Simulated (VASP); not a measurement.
# Zn12SeS11 (a cell with a defect) in VASP: relaxation of the atoms with PBE

Aim: the relaxation of the atoms of Zn12SeS11 (a cell with a defect) with PBE.

Program: VASP 6.6.1. These are calculated values, not measurements. Logs are shortened: lines on timing, memory, paths and dates and some standing lists are left out, and cuts for length are marked.

### Step 1. The cell of the first run

The cell holds a defect, 24 atoms: a = 6.621 Å, b = 6.621 Å, c = 12.520 Å, α = 90.00°, β = 90.00°, γ = 120.00°.

### Step 2. Relaxation of the atoms, PBE

The input, INCAR:

```
  PREC = Accurate
  ENCUT = 520
  EDIFF = 1E-6
  ISMEAR = -1
  SIGMA = 0.01
  LREAL = Auto
  LASPH = True
  NELM = 100
  ALGO = Normal
  ISIF = 2
  LWAVE = False
  LCHARG = False
  GGA = PE
  IBRION = 2
  NSW = 60
  EDIFFG = -0.03
  LUSENCCL = False
```

The input, KPOINTS:

```
regular mesh
0
Gamma
  3 3 2
```

The input, POSCAR:

```
Zn12SeS11
1.0
    5.7340500000      3.3105553110      0.0000000000
   -5.7340500000      3.3105553110      0.0000000000
    0.0000000000      0.0000000000     12.5200000000
Zn S Se
12 11 1
Direct
    0.0000000000      0.0000000000      0.0000000000
    0.3333333333      0.6666666667      0.0000000000
    0.6666666667      0.3333333333      0.0000000000
    0.0000000000      0.0000000000      0.5000000000
    0.3333333333      0.6666666667      0.5000000000
    0.6666666667      0.3333333333      0.5000000000
    0.3333333333      0.3333333334      0.2500000000
    0.6666666667      0.0000000000      0.2500000000
    0.0000000000      0.6666666667      0.2500000000
    0.3333333333      1.0000000000      0.7500000000
    0.6666666667      0.6666666666      0.7500000000
    0.0000000000      0.3333333333      0.7500000000
    0.0000000000      0.0000000000      0.1875000000
    0.3333333333      0.6666666667      0.1875000000
    0.6666666667      0.3333333333      0.1875000000
    0.0000000000      0.0000000000      0.6875000000
    0.3333333333      0.6666666667      0.6875000000
    0.6666666667      0.3333333333      0.6875000000
    0.6666666667      0.0000000000      0.4375000000
    0.0000000000      0.6666666667      0.4375000000
    0.3333333333      1.0000000000      0.9375000000
    0.6666666667      0.6666666666      0.9375000000
    0.0000000000      0.3333333333      0.9375000000
    0.3333333333      0.3333333334      0.4375000000
```

Potentials or basis: VASP PAW PBE potentials, release 64 (Zn, S, Se).

The run is started by

```console
> cat potpaw_PBE.64/Zn/POTCAR potpaw_PBE.64/S/POTCAR potpaw_PBE.64/Se/POTCAR > POTCAR
> mpirun -np 1 vasp_std > vasp.out
```

OUTCAR:

```text
PREC = Accurate
   ENCUT = 520
   EDIFF = 1E-6
   ISMEAR = -1
   LREAL = Auto
   LASPH = True
   NELM = 100
   ISIF = 2
   GGA = PE
   IBRION = 2
   NSW = 60
   EDIFFG = -0.03

 ion  position               nearest neighbor table
   1  0.000  0.000  0.000-  21 2.34  23 2.34  22 2.34  13 2.35
   2  0.333  0.667  0.000-  21 2.34  23 2.34  22 2.34  14 2.35
   3  0.667  0.333  0.000-  23 2.34  22 2.34  21 2.34  15 2.35
   4  0.000  0.000  0.500-  19 2.34  20 2.34  24 2.34  16 2.35
   5  0.333  0.667  0.500-  20 2.34  24 2.34  19 2.34  17 2.35
   6  0.667  0.333  0.500-  19 2.34  20 2.34  24 2.34  18 2.35
[... 16 lines left out ...]
  23  0.000  0.333  0.938-   1 2.34   3 2.34   2 2.34  12 2.35
  24  0.333  0.333  0.438-   5 2.34   4 2.34   6 2.34   7 2.35

  LATTYP: Found a hexagonal cell.
 ALAT       =     6.6211106221
 C/A-ratio  =     1.8909214352

  Lattice vectors:

 A1 = (   5.7340500000,   3.3105553110,   0.0000000000)
 A2 = (  -5.7340500000,   3.3105553110,   0.0000000000)
 A3 = (   0.0000000000,   0.0000000000,  12.5200000000)

Analysis of symmetry for initial positions (statically):
=====================================================================
 Subroutine PRICEL returns:
 Original cell was already a primitive cell.

 Routine SETGRP: Setting up the symmetry group for a
 hexagonal supercell.

 Subroutine GETGRP returns: Found  6 space group operations
 (whereof  2 operations were pure point group operations)
 out of a pool of 24 trial point group operations.

The static configuration has the point symmetry C_1h.
 The point group associated with its full space group is C_3v.

Analysis of symmetry for dynamics (positions and initial velocities):
=====================================================================
 Subroutine PRICEL returns:
 Original cell was already a primitive cell.

 Routine SETGRP: Setting up the symmetry group for a
 hexagonal supercell.

 Subroutine GETGRP returns: Found  6 space group operations
 (whereof  2 operations were pure point group operations)
 out of a pool of 24 trial point group operations.

The dynamic configuration has the point symmetry C_1h.
 The point group associated with its full space group is C_3v.

 Subroutine INISYM returns: Found  6 space group operations
 (whereof  2 operations are pure point group operations),
 and found     1 'primitive' translations

----------------------------------------------------------------------------------------

                                     Primitive cell

  volume of cell :     475.3316

  direct lattice vectors                    reciprocal lattice vectors
     5.734050000  3.310555311  0.000000000     0.087198403  0.151032064 -0.000000000
    -5.734050000  3.310555311  0.000000000    -0.087198403  0.151032064  0.000000000
     0.000000000  0.000000000 12.520000000     0.000000000 -0.000000000  0.079872204

  length of vectors
     6.621110622  6.621110622 12.520000000     0.174396805  0.174396805  0.079872204

  position of ions in fractional coordinates (direct lattice)
     0.000000000  0.000000000  0.000000000
     0.333333333  0.666666667  0.000000000
     0.666666667  0.333333333  0.000000000
     0.000000000  0.000000000  0.500000000
     0.333333333  0.666666667  0.500000000
     0.666666667  0.333333333  0.500000000
[... 16 lines left out ...]
     0.000000000  0.333333333  0.937500000
     0.333333333  0.333333333  0.437500000

  ion indices of the primitive-cell ions
   primitive index   ion index
                 1           1
                 2           2
                 3           3
                 4           4
                 5           5
                 6           6
[... 16 lines left out ...]
                23          23
                24          24

----------------------------------------------------------------------------------------

 KPOINTS: regular mesh

Automatic generation of k-mesh.
 Grid dimensions read from file:
 generate k-points for:    3    3    2

 Generating k-lattice:

  Cartesian coordinates                     Fractional coordinates (reciprocal lattice)
     0.029066134  0.050344021 -0.000000000     0.333333333  0.000000000  0.000000000
    -0.029066134  0.050344021  0.000000000     0.000000000  0.333333333  0.000000000
     0.000000000 -0.000000000  0.039936102     0.000000000  0.000000000  0.500000000

  Length of vectors
     0.058132268  0.058132268  0.039936102

  Shift w.r.t. Gamma in fractional coordinates (k-lattice)
     0.000000000  0.000000000  0.000000000

 Subroutine IBZKPT returns following result:
 ===========================================

 Found      6 irreducible k-points:

 Following reciprocal coordinates:
            Coordinates               Weight
  0.000000  0.000000  0.000000      1.000000
  0.333333  0.000000  0.000000      6.000000
  0.333333  0.333333  0.000000      2.000000
  0.000000  0.000000  0.500000      1.000000
  0.333333  0.000000  0.500000      6.000000
  0.333333  0.333333  0.500000      2.000000
   k-points           NKPTS =      6   k-points in BZ     NKDIM =      6   number of bands    NBANDS=    129
   number of dos      NEDOS =    301   number of ions     NIONS =     24
   total plane-waves  NPLWV = 240000
   dimension x,y,z NGX =    50 NGY =   50 NGZ =   96
   dimension x,y,z NGXF=   100 NGYF=  100 NGZF=  192
   ions per type =              12  11   1
   NGX,Y,Z   is equivalent  to a cutoff of  12.55, 12.55, 12.75 a.u.
   NGXF,Y,Z  is equivalent  to a cutoff of  25.11, 25.11, 25.49 a.u.
 SYSTEM =  unknown system
   PREC   = accura    normal or accurate (medium, high low for compatibility)
   ISTART =      0    job   : 0-new  1-cont  2-samecut
   ICHARG =      2    charge: 1-file 2-atom 10-const
   ISPIN  =      1    spin polarized calculation?
   LNONCOLLINEAR =      F non collinear calculations
   LSORBIT =      F    spin-orbit coupling
   LASPH  =      T    aspherical Exc in radial PAW
   ENCUT  =  520.0 eV  38.22 Ry    6.18 a.u.  12.31 12.31 23.28*2*pi/ulx,y,z
   NELM   =    100;   NELMIN=  2; NELMDL= -5     # of ELM steps
   EDIFF  = 0.1E-05   stopping-criterion for ELM
   LREAL  =      T    real-space projection
   EDIFFG = -.3E-01   stopping-criterion for IOM
   NSW    =     60    number of steps for IOM
   IBRION =      2    ionic relax: 0-MD 1-quasi-New 2-CG
   NFREE  =      1    steps in history (QN), initial steepest desc. (CG)
   ISIF   =      2    stress and relaxation
   ISYM   =      2    0-nonsym 1-usesym 2-fastsym
   POTIM  = 0.5000    time-step for ionic-motion
   TEBEG  =    0.0;   TEEND  =   0.0 temperature during run
   PSTRESS=    0.0 pullay stress
   NELECT =     216.0000    total number of electrons
   NUPDOWN=      -1.0000    fix difference up-down
   EMIN   =  10.00;   EMAX   =-10.00  energy-range for DOS
   EFERMI =   0.00;   METHOD = LEGACY
   ISMEAR =    -1;   SIGMA  =   0.01  broadening in eV -4-tet -1-fermi 0-gaus
   EFERMI_NEDOS =   21; number of points for ismear=-14 and -15
   IALGO  =     38    algorithm
   IMIX   =      4    mixing-type and parameters
     AMIX     =   0.40;   BMIX     =  1.00
     AMIX_MAG =   1.60;   BMIX_MAG =  1.00
  volume/ion in A,a.u.               =      19.81       133.65
  Fermi-wavevector in a.u.,A,eV,Ry     =   1.258618  2.378443 21.553244  1.584119
  Thomas-Fermi vector in A             =   2.392218
   LORBIT       =      0    0 simple, 1 ext, 2 COOP (PROOUT), +10 PAW based schemes
   GGA     = PE    functional components
   LHFCALC =     F    Hartree Fock is set to
   AEXX    =    0.0000 exact exchange contribution
   IVDW    =     0    specifies the selected vdW correction
   LEPSILON=     F    determine dielectric tensor
   LRPA    =     F    only Hartree local field effects (RPA)
 conjugate gradient relaxation of ions
 non-spin polarized calculation
  energy-cutoff  :      520.00
  volume of cell :      475.33
 maximum number of plane-waves:     12850
 NGX is ok and might be reduce to    50

--------------------------------------- Ionic step        1  -------------------------------------------

 number of electron     215.9999946 magnetization

 Free energy of the ion-electron system (eV)
  ---------------------------------------------------
  ext. energy  EPLUGINS =         0.00000000
  ---------------------------------------------------
  free energy    TOTEN  =       -81.04489759 eV

  energy without entropy =      -81.04489759  energy(sigma->0) =      -81.04489759

------------------------ aborting loop because EDIFF is reached ----------------------------------------

  FORCE on cell =-STRESS in cart. coord.  units (eV):
  Direction    XX          YY          ZZ          XY          YZ          ZX
  --------------------------------------------------------------------------------------
  -------------------------------------------------------------------------------------
  Total        7.8536147      7.8536147      7.3957317      0.0000000      0.0000000      0.0000000
  in kB       26.4718031     26.4718031     24.9284389      0.0000000      0.0000000      0.0000000
  external PRESSURE =      25.9573484 kB  Pullay stress =       0.0000000 kB

 VOLUME and BASIS-vectors are now :
 -----------------------------------------------------------------------------
  energy-cutoff  :      520.00
  volume of cell :      475.33
      direct lattice vectors                 reciprocal lattice vectors
     5.734050000  3.310555311  0.000000000     0.087198403  0.151032064 -0.000000000
    -5.734050000  3.310555311  0.000000000    -0.087198403  0.151032064  0.000000000
     0.000000000  0.000000000 12.520000000     0.000000000 -0.000000000  0.079872204
[... 257 lines left out ...]
     -1.90953      1.10457     11.73774         0.013635      0.007872      0.010392
     -0.00000      2.20704      5.47828         0.000000     -0.000000      0.020346
 -----------------------------------------------------------------------------------
    total drift:                               -0.000004      0.000214      0.003856

  FREE ENERGIE OF THE ION-ELECTRON SYSTEM (eV)
  ---------------------------------------------------
  free  energy   TOTEN  =       -81.1775506534 eV

  energy  without entropy=      -81.1775506534  energy(sigma->0) =      -81.17755065

--------------------------------------- Ionic step        6  -------------------------------------------

 number of electron     215.9999988 magnetization

 Free energy of the ion-electron system (eV)
  ---------------------------------------------------
  ext. energy  EPLUGINS =         0.00000000
  ---------------------------------------------------
  free energy    TOTEN  =       -81.17914723 eV

  energy without entropy =      -81.17914723  energy(sigma->0) =      -81.17914723

 E-fermi :   2.4165     XC(G=0):  -9.6401

 val. band max:        2.1815526113   @ k =   0.0000   0.0000   0.0000
 cond. band min:       4.2528033915   @ k =   0.0000   0.0000   0.0000
 fundamental gap:      2.0712507802
 Fermi energy:         2.4164730060

 k-point     1 :       0.0000    0.0000    0.0000
  band No.  band energies     occupation
      1     -11.0728      2.00000
      2     -10.6577      2.00000
      3     -10.6403      2.00000
      4     -10.1443      2.00000
      5      -9.9445      2.00000
      6      -9.9317      2.00000
[... 727 lines left out ...]
    119       6.3721      0.00000
    120       6.3735      0.00000
 [bands above 120 left out]

------------------------ aborting loop because EDIFF is reached ----------------------------------------

  FORCE on cell =-STRESS in cart. coord.  units (eV):
  Direction    XX          YY          ZZ          XY          YZ          ZX
  --------------------------------------------------------------------------------------
  -------------------------------------------------------------------------------------
  Total        7.3119551      7.3119551      7.2455084      0.0000000     -0.0000000      0.0000000
  in kB       24.6460572     24.6460572     24.4220883      0.0000000     -0.0000000      0.0000000
  external PRESSURE =      24.5714009 kB  Pullay stress =       0.0000000 kB

 VOLUME and BASIS-vectors are now :
 -----------------------------------------------------------------------------
  energy-cutoff  :      520.00
  volume of cell :      475.33
      direct lattice vectors                 reciprocal lattice vectors
     5.734050000  3.310555311  0.000000000     0.087198403  0.151032064 -0.000000000
    -5.734050000  3.310555311  0.000000000    -0.087198403  0.151032064  0.000000000
     0.000000000  0.000000000 12.520000000     0.000000000 -0.000000000  0.079872204
[... 25 lines left out ...]
     -1.90844      1.10520     11.73832         0.009052      0.005226      0.009458
     -0.00000      2.20704      5.47977        -0.000000      0.000000     -0.003068
 -----------------------------------------------------------------------------------
    total drift:                               -0.000004      0.000210      0.003124

  FREE ENERGIE OF THE ION-ELECTRON SYSTEM (eV)
  ---------------------------------------------------
  free  energy   TOTEN  =       -81.1791472261 eV

  energy  without entropy=      -81.1791472261  energy(sigma->0) =      -81.17914723

 reached required accuracy - stopping structural energy minimisation
```

Wall time 5.7 min (1 × NVIDIA H100 80GB with 1 thread of Intel Xeon Platinum 8481C at 2.70GHz (Sapphire Rapids), shared host); peak memory 1.6 GiB.

Results:

```
Free energy                  : -81.1791 eV
Energy gained by relaxing    : 5.6 meV/atom
Ionic steps                  : 6
Pressure after relaxing      : 2.5 GPa
Largest force after relaxing : 0.027 eV/Å
Band gap on the k mesh       : 2.07 eV
```

Forces in eV/Å, atoms in the order of the input:
```
Zn   0.000 -0.016 -0.021
Zn  -0.014  0.008 -0.021
Zn   0.014  0.008 -0.021
Zn   0.000  0.012  0.020
Zn   0.010 -0.006  0.020
Zn  -0.010 -0.006  0.020
Zn   0.000  0.000 -0.012
Zn   0.000  0.000 -0.025
Zn   0.000  0.000 -0.025
Zn  -0.013  0.008  0.021
Zn   0.000 -0.015  0.021
Zn   0.013  0.008  0.021
S    0.000  0.016 -0.021
S    0.014 -0.008 -0.021
S   -0.014 -0.008 -0.021
S    0.000 -0.004  0.005
S   -0.004  0.002  0.005
S    0.004  0.002  0.005
S    0.000  0.000  0.012
S    0.000  0.000  0.012
S   -0.009  0.005  0.009
S    0.000 -0.010  0.009
S    0.009  0.005  0.009
Se   0.000  0.000 -0.003
```

Step by step:
```tsv
step	energy change (eV)	largest force (eV/Å)	pressure (GPa)
1	0.0000	0.8083	2.60
2	-0.0923	0.3913	2.52
3	-0.1245	0.1602	2.38
4	-0.1312	0.0591	2.46
5	-0.1327	0.0522	2.46
6	-0.1342	0.0270	2.46
```

Final structure:
```yaml
crystal:
  lattice:
    - [5.73405, 3.31056, 0.00000]
    - [-5.73405, 3.31056, 0.00000]
    - [0.00000, 0.00000, 12.52000]
  atoms:
    - { symbol: Zn, position: [0.99948, 0.99948, 0.99966] }
    - { symbol: Zn, position: [0.33333, 0.66719, 0.99966] }
    - { symbol: Zn, position: [0.66719, 0.33333, 0.99966] }
    - { symbol: Zn, position: [0.98793, 0.98793, 0.50265] }
    - { symbol: Zn, position: [0.33333, 0.67874, 0.50265] }
    - { symbol: Zn, position: [0.67874, 0.33333, 0.50265] }
    - { symbol: Zn, position: [0.33333, 0.33333, 0.24329] }
    - { symbol: Zn, position: [0.66667, 0.00000, 0.24984] }
    - { symbol: Zn, position: [0.00000, 0.66667, 0.24984] }
    - { symbol: Zn, position: [0.33333, 0.00012, 0.75057] }
    - { symbol: Zn, position: [0.66655, 0.66655, 0.75057] }
    - { symbol: Zn, position: [0.00012, 0.33333, 0.75057] }
    - { symbol: S, position: [0.99762, 0.99762, 0.18607] }
    - { symbol: S, position: [0.33333, 0.66905, 0.18607] }
    - { symbol: S, position: [0.66905, 0.33333, 0.18607] }
    - { symbol: S, position: [0.99886, 0.99886, 0.68871] }
    - { symbol: S, position: [0.33333, 0.66781, 0.68871] }
    - { symbol: S, position: [0.66781, 0.33333, 0.68871] }
    - { symbol: S, position: [0.66667, 0.00000, 0.43685] }
    - { symbol: S, position: [0.00000, 0.66667, 0.43685] }
    - { symbol: S, position: [0.33333, 0.00051, 0.93757] }
    - { symbol: S, position: [0.66616, 0.66616, 0.93757] }
    - { symbol: S, position: [0.00051, 0.33333, 0.93757] }
    - { symbol: Se, position: [0.33333, 0.33333, 0.43768] }
```

Levels at points of the mesh, in eV from the valence-band top:
```tsv
k point	band 104	band 105	band 106	band 107	band 108	band 109	band 110	band 111	band 112	band 113
(0.00, 0.00, 0.00)	-0.44	-0.44	-0.07	0.00	0.00	2.07	3.11	3.32	3.58	4.43
(0.00, 0.00, 0.50)	-0.76	-0.24	-0.24	-0.08	-0.08	2.91	2.94	3.21	3.31	4.25
```
